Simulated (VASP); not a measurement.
Si, 2 atoms in the cell. The cell holds a slab with vacuum, 2 atoms: a = 3.901 Å, b = 3.901 Å, c = 23.800 Å, α = 90.00°, β = 90.00°, γ = 120.00°. 

- Program: VASP 6.6.1
- Task: single point
- Functional: PBE
- Potentials or basis: VASP PAW PBE potentials, release 64 (Si)
- Cutoff: 400 eV
- k mesh: 9 × 9 × 1
- Occupations: fermi-dirac, width 0.03 eV
- Spin: no spin polarisation
- Dipole correction: yes
- Further INCAR settings: ALGO = Normal; EDIFF = 1e-06; NBANDS = 11; NELMDL = -8

Potentials or basis: VASP PAW PBE potentials, release 64 (Si).

Launch:

```sh
$ cat potpaw_PBE.64/Si/POTCAR > POTCAR
$ mpirun -np 1 vasp_std > vasp.out
```

Hardware: 1 thread of Intel Xeon 8481C (shared host).

Problem. Estimate the wall time of this run.

Solution. It took 52 s on 1 thread of Intel Xeon 8481C, with other jobs on the host, peak memory 0.32 GiB. Counts: scf iterations 24, k points 12.
